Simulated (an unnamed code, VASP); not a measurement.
Pt2Br3 in VASP and in the unnamed code

```
Pt Br
1.0
     6.01658    0.00000    0.00000
    -3.00829    5.21051    0.00000
     0.00000    0.00000    4.85134
Pt Br
2 3
Cartesian
  0.0000 0.0000 1.2053
  0.0000 0.0000 3.6460
  -1.5041 2.6053 2.4257
  1.5041 2.6053 2.4257
  3.0083 0.0000 2.4257
```

Alike in both runs: functional PBE; k mesh 6 × 6 × 8; occupations gaussian, width 0.1 eV; no spin polarisation.

The unnamed code relaxed the structure, and its values are those at the end. VASP's run is a single point on that final structure, the one shown.

```csv
,VASP,unnamed code
version,VASP 6.6.1,unnamed code
potentials or method,"VASP PAW PBE potentials, release 64 (Pt, Br)","scalar-relativistic, plane waves, PAW"
plane-wave cutoff (eV),520,420
valence electrons in the cell,41,57
```

|  | VASP | unnamed code | unnamed code less VASP |
| --- | --- | --- | --- |
| gap on the k mesh at the Fermi level (eV) | none | none | - |
| pressure (GPa) | -0.1 | 0.0 | +0.09 |

A gap of «none» marks a metal or a gap that the smearing closes. VASP's potentials hold 41 valence electrons a cell and the unnamed code's 57, so a difference there can come from the potentials and not from the codes.

Spin-orbit coupling is off throughout.

Run times:

- unnamed code: 41 s of wall time on 1 thread of an Arm Neoverse V1, started by `dft run input.yaml --threads 1 --pin off --max-ram 2560MiB --backend cpu --events-out ev --progress --plain --runs-dir out`.

Each run was timed once on a shared host, so it is rough. The unnamed code's time covers its whole relaxation, of 4 steps. The unnamed code was a development build.
